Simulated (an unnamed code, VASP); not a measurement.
## One calculation of InAs, two programs

INCAR

```
SYSTEM = InAs
PREC = Accurate
ENCUT = 500
EDIFF = 1E-6
ISMEAR = 0
SIGMA = 0.1
LREAL = .FALSE.
LASPH = .TRUE.
NELM = 120
ALGO = Normal
ISIF = 2
LWAVE = .FALSE.
LCHARG = .FALSE.
GGA = PE
NBANDS = 36
GGA_COMPAT = .FALSE.
KPAR = 4
```

The input KPOINTS:

```
regular mesh
0
G
  21 21 8
  0 0 0
```

Contents of POSCAR:

```
InAs
1.0
    4.3743937299      0.0000000000      0.0000000000
   -2.1871968650      3.7883360963      0.0000000000
    0.0000000000      0.0000000000     10.7150325723
In As
3 3
Direct
    0.0000000000      0.0000000000      0.0000000000
    0.3333333333      0.6666666667      0.3333333333
    0.6666666667      0.3333333333      0.6666666667
    0.6666666667      0.3333333333      0.4166666667
    0.3333333333      0.6666666667      0.0833333333
    1.0000000000      0.0000000000      0.7500000000
```

Input for the unnamed code:

```yaml
crystal:
  lattice:
    - [4.3743937299, 0.0, 0.0]
    - [-2.187196865, 3.7883360963, 0.0]
    - [0.0, 0.0, 10.7150325723]
  atoms:
    - { symbol: In, position: [0.0, 0.0, 0.0] }
    - { symbol: As, position: [0.6666666667, 0.3333333333, 0.4166666667] }
    - { symbol: As, position: [0.3333333333, 0.6666666667, 0.0833333333] }
    - { symbol: In, position: [0.3333333333, 0.6666666667, 0.3333333333] }
    - { symbol: In, position: [0.6666666667, 0.3333333333, 0.6666666667] }
    - { symbol: As, position: [1.0, 0.0, 0.75] }
basis:
  ecutwfc: 420
kpoints:
  mp_grid: { grid: [21, 21, 8] }
hamiltonian:
  xc: pbe
scf:
  occupations: { method: gaussian, width: 0.1 }
output:
  forces: true
  stress: true
  eigenvalues: true
```

Alike in both runs: task single point; functional PBE; k mesh 21 × 21 × 8; occupations gaussian, width 0.1 eV; no spin polarisation.

|  | VASP | unnamed code |
| --- | --- | --- |
| version | VASP 6.6.1 | unnamed code |
| potentials or method | VASP PAW PBE potentials, release 64 (In_d, As), cutoff 500 eV | scalar-relativistic, plane waves, PAW |
| valence electrons in the cell | 54 | 84 |

```csv
,VASP,unnamed code,unnamed code less VASP
gap on the k mesh at the Fermi level (eV),none,none,-
pressure (GPa),0.1,0.0,-0.05
```

A gap of «none» marks a metal or a gap that the smearing closes. VASP's potentials hold 54 valence electrons a cell and the unnamed code's 84, so a difference there can come from the potentials and not from the codes.

Run times:

- unnamed code: 87 s of wall time on 2 threads of an Intel Xeon Platinum 8488C (Sapphire Rapids), started by `dft run input.yaml --threads 2 --pin off --max-ram 5120MiB --backend cpu --events-out ev --progress --plain --runs-dir out`.

Each time is that of a single run on a host shared with other jobs, which can slow it. A run may also have computed things that aren't shown. The unnamed code was a development build.
